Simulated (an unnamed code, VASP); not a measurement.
# Two plane-wave programs on Rh

```
Rh
1.0
     0.00000   -1.87704   -1.87704
    -1.87704    0.00000   -1.87704
     1.87704    1.87704   -3.75407
Rh
2
Direct
  0.43635 0.54740 0.50000
  0.06365 0.95260 0.00000
```

Change from the starting cell: mode 4 frozen in at -0.136 Å and mode 5 at +0.068 Å (largest displacements).

Alike in both runs: task single point; functional LDA; k mesh 21 × 21 × 20; occupations gaussian, width 0.15 eV; no spin polarisation.

|  | VASP | unnamed code |
| --- | --- | --- |
| version | VASP 6.6.1 | unnamed code |
| potentials or method | VASP PAW LDA potentials, release 64 (Rh_pv) | scalar-relativistic, plane waves, PAW |
| plane-wave cutoff (eV) | 520 | 420 |
| valence electrons in the cell | 30 | 34 |

VASP gave:

* gap on the k mesh at the Fermi level (eV): none
* pressure (GPa): 4.2
* traceless stress, the component that is largest in VASP (GPa): -4.52
* rms of the force components (eV/Å): 0.629

Question: Estimate the unnamed code's values.

Answer: gap on the k mesh at the Fermi level (eV): none; pressure (GPa): 3.3; traceless stress, the component that is largest in VASP (GPa): -4.48; rms of the force components (eV/Å): 0.625.

The unnamed code warns that its potentials were made for another functional, while VASP's fit it. LDA's correlation is that of Perdew and Zunger in VASP and of Perdew and Wang (1992) in the unnamed code. Atom by atom the forces differ by 0.004 eV/Å (rms over components). A gap of «none» marks a metal or a gap that the smearing closes. VASP's potentials hold 30 valence electrons a cell and the unnamed code's 34, so a difference there can come from the potentials and not from the codes.

Cost of the runs:

|  | VASP | unnamed code |
| --- | --- | --- |
| wall time | not given | 68 s |
| run on | 4 cores (one MPI rank each) | 2 threads |
| processor | virtual AMD Turin | Arm Neoverse V1 |
| launch command | `mpirun -np 4 vasp_std > vasp.out` | `dft run input.yaml --threads 2 --pin off --max-ram 4096MiB --backend cpu --events-out ev --progress --plain --runs-dir out` |

Each time is that of a single run on a host shared with other jobs, which can slow it. A run may also have computed things that aren't shown. The unnamed code was a development build. These times show the scale of the cost.
